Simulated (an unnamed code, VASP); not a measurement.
## Al3Cu in VASP and in the unnamed code

```
Al Cu
1.0
     2.77968    0.00000    0.00000
     0.00000    2.77968    0.00000
     0.00000    0.00000    7.60296
Al Cu
3 1
Direct
  0.00000 0.00000 0.49342
  0.50000 0.50000 0.21411
  0.50000 0.50000 0.77274
  0.00000 0.00000 0.00000
```

Change from the starting cell: all Al atoms moved +0.050 Å, as atom 1 towards its neighbour atom 4 (Cu) at 3.801 Å.

Alike in both runs: task single point; functional PBEsol; k mesh 18 × 18 × 6; occupations gaussian, width 0.15 eV; no spin polarisation.

|  | VASP | unnamed code |
| --- | --- | --- |
| version | VASP 6.6.1 | unnamed code |
| potentials or method | VASP PAW PBE potentials, release 64 (Al, Cu) | scalar-relativistic, plane waves, PAW |
| plane-wave cutoff (eV) | 520 | 420 |
| valence electrons in the cell | 20 | 28 |

```tsv
	VASP	unnamed code	unnamed code less VASP
gap on the k mesh at the Fermi level (eV)	none	none	-
pressure (GPa)	0.2	0.1	-0.10
traceless stress, the component that is largest in VASP (GPa)	-0.20	-0.21	-0.007
rms of the force components (eV/Å)	0.109	0.107	-0.0025
```

VASP's potentials were made for PBE, not for PBEsol. Atom by atom the forces differ by 0.008 eV/Å (rms over components). A gap of «none» marks a metal or a gap that the smearing closes. With one functional, cell and mesh, what is left measures potentials, basis and numerics. VASP's potentials hold 20 valence electrons a cell and the unnamed code's 28, so a difference there can come from the potentials and not from the codes.

Time and hardware:

|  | VASP | unnamed code |
| --- | --- | --- |
| wall time | not given | 41 s |
| run on | 1 core | 1 thread |
| processor | Intel Xeon Platinum 8259CL (Skylake/Cascade Lake) | Arm Neoverse N1 |
| launch command | `mpirun -np 1 vasp_std > vasp.out` | `dft run input.yaml --threads 1 --pin off --max-ram 2560MiB --backend cpu --events-out ev --progress --plain --runs-dir out` |

Each run was timed once on a host shared with other jobs, which can slow it. A run may also have computed things that aren't shown. The unnamed code was a development build. These times show the scale of the cost.
